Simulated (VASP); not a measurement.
PtS2, 6 atoms in the cell. The cell holds a slab with vacuum, 6 atoms: a = 3.428 Å, b = 3.428 Å, c = 23.169 Å, α = 90.00°, β = 90.00°, γ = 120.00°. 

```yaml
Program: VASP 6.6.1
Task: single point
Functional: PBE
Dispersion: D3(BJ)
Potentials_or_basis: VASP PAW PBE potentials, release 64 (Pt, S)
Cutoff: 400 eV
k_mesh: 12 × 12 × 1
Occupations: gaussian, width 0.1 eV
Spin: no spin polarisation
Dipole_correction: yes
Further_INCAR_settings: ALGO = Normal; EDIFF = 1e-06; NBANDS = 31; NELMDL = -8
```

Potentials or basis: VASP PAW PBE potentials, release 64 (Pt, S).

The run is started by

```bash
$ cat potpaw_PBE.64/Pt/POTCAR potpaw_PBE.64/S/POTCAR > POTCAR
$ mpirun -np 1 vasp_std > vasp.out
```

Hardware: 1 thread of Intel Xeon 8481C, with other jobs on the host.

Q: How long does it take, and how much memory?

A: Run time: 100 s on 1 thread of Intel Xeon 8481C, with other jobs on the host, peak memory 0.33 GiB. Counts: scf iterations 21, k points 19.
